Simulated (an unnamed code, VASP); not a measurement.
**Two plane-wave programs on Na**

File INCAR:

```
PREC = Accurate ; ENCUT = 520
EDIFF = 1E-7 ; ISMEAR = -1
SIGMA = 0.1 ; LREAL = False
LASPH = True ; NELM = 60
ALGO = Normal ; ISIF = 2
LWAVE = False ; LCHARG = False
GGA = CA ; NBANDS = 22
```

KPOINTS

```
Automatic mesh
0
Gamma
  11 11 3
```

Contents of POSCAR:

```
Na
1.0
    3.6249587456      0.0000000000      0.0000000000
   -1.8124793728      3.1393063613      0.0000000000
    0.0000000000      0.0000000000     11.7672830842
Na
4
Direct
    0.0000000000      0.0000000000      0.0000000000
    0.0000000000      0.0000000000      0.5000000000
    0.3333333333      0.6666666667      0.2500000000
    0.6666666667      0.3333333333      0.7500000000
```

Input for the unnamed code:

```yaml
crystal:
  lattice:
    - [3.6249587456, 0.0, 0.0]
    - [-1.8124793728, 3.1393063613, 0.0]
    - [0.0, 0.0, 11.7672830842]
  atoms:
    - { symbol: Na, position: [0.0, 0.0, 0.0] }
    - { symbol: Na, position: [0.0, 0.0, 0.5] }
    - { symbol: Na, position: [0.3333333333, 0.6666666667, 0.25] }
    - { symbol: Na, position: [0.6666666667, 0.3333333333, 0.75] }
hamiltonian:
  xc: lda
  pseudopotentials:
    kind: paw
    paw:
      Na: "pseudopotentials/Na.paw"
basis:
  ecutwfc: 420
  fft_grid_basis: typed
kpoints:
  mp_grid: { grid: [11, 11, 3], shift: [0, 0, 0] }
magnetization:
  spin_polarized: false
scf:
  occupations: { method: fermi_dirac, width: 0.1 }
  lower_state_search: "off"
output:
  stress: true
```

Alike in both runs: task single point; functional LDA; k mesh 11 × 11 × 3; occupations fermi-dirac, width 0.1 eV; no spin polarisation.

```csv
,VASP,unnamed code
version,VASP 6.6.1,unnamed code
potentials or method,"VASP PAW LDA potentials, release 64 (Na_pv)","plane waves (420 eV) with PAW, scalar-relativistic"
plane-wave cutoff (eV),520,420
valence electrons in the cell,28,36
```

The unnamed code gave:

| Property | Result |
| --- | --- |
| pressure (GPa) | 0.0 |
| traceless stress, the component that is largest in VASP (GPa) | 0.18 |

Which values does VASP return?

Pressure (GPa): 0.0; traceless stress, the component that is largest in VASP (GPa): 0.17.

The unnamed code warns that its potentials were made for another functional, while VASP's fit it. LDA's correlation is that of Perdew and Zunger in VASP and of Perdew and Wang (1992) in the unnamed code. VASP's potentials hold 28 valence electrons a cell and the unnamed code's 36, so a difference there can come from the potentials and not from the codes.

How long it took:

|  | unnamed code | VASP |
| --- | --- | --- |
| wall time | 1.5 s | not given |
| run on | 2 threads | 1 core |
| processor | Arm Neoverse V2 | Intel Xeon 8259CL |
| launch command | not recorded | `mpirun -np 1 vasp_std > vasp.out` |

Each time is that of a single run on a host shared with other jobs, which can slow it. A time includes anything else that the run computed. The unnamed code was a development build. These times show the scale of the cost.
